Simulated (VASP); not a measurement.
The system is Ru.

```
CELL_PARAMETERS angstrom
2.70783 0.00000 0.00000
-1.35391 2.34505 0.00000
0.00000 0.00000 4.26810
ATOMIC_POSITIONS crystal
Ru 0.33333 0.66667 0.25000
Ru 0.66667 0.33333 0.75000
```

Base run:

| Item | Value |
| --- | --- |
| Program | VASP 6.6.1 |
| Functional | r2SCAN |
| Potentials or basis | VASP PAW PBE potentials, release 64 (Ru_pv) |
| Cutoff | 520 eV |
| k mesh | 14 × 14 × 8 |
| Occupations | fermi-dirac, width 0.05 eV |
| Spin | no spin polarisation |

Its results: band gap on the k mesh zero (bands 14 and 15 overlap by 3.29 eV); pressure 0.1 GPa.

Question: The run is repeated on the same cell with these changes: functional from r2SCAN to PBEsol; cutoff from 520 eV to 500 eV; further incar settings from ALGO = Normal; EDIFF = 1e-08; NBANDS = 21 to ALGO = Normal; EDIFF = 1e-06; NBANDS = 21. What comes out?

Answer: Band gap on the k mesh zero (bands 14 and 15 overlap by 3.16 eV); pressure -5.6 GPa.

Caveats: the PAW data sets were made with another functional, which shifts forces and pressure a little; an empty level that is flat over the whole mesh can mark a ghost state of the potentials, or a narrow d or f band (at least some runs); the cell stands under tension (at least some runs).

Cost: of two timed runs behind this (inputs of 2 atoms), the shorter took 36 s of wall time and the longer 3.5 min, on one MPI rank of Intel Xeon (Emerald Rapids) or Intel Xeon 8481C. Of these: PBEsol single point, 36 s. Launch command: `mpirun -np 1 vasp_std > vasp.out`. The machines were shared, so the times are rough.
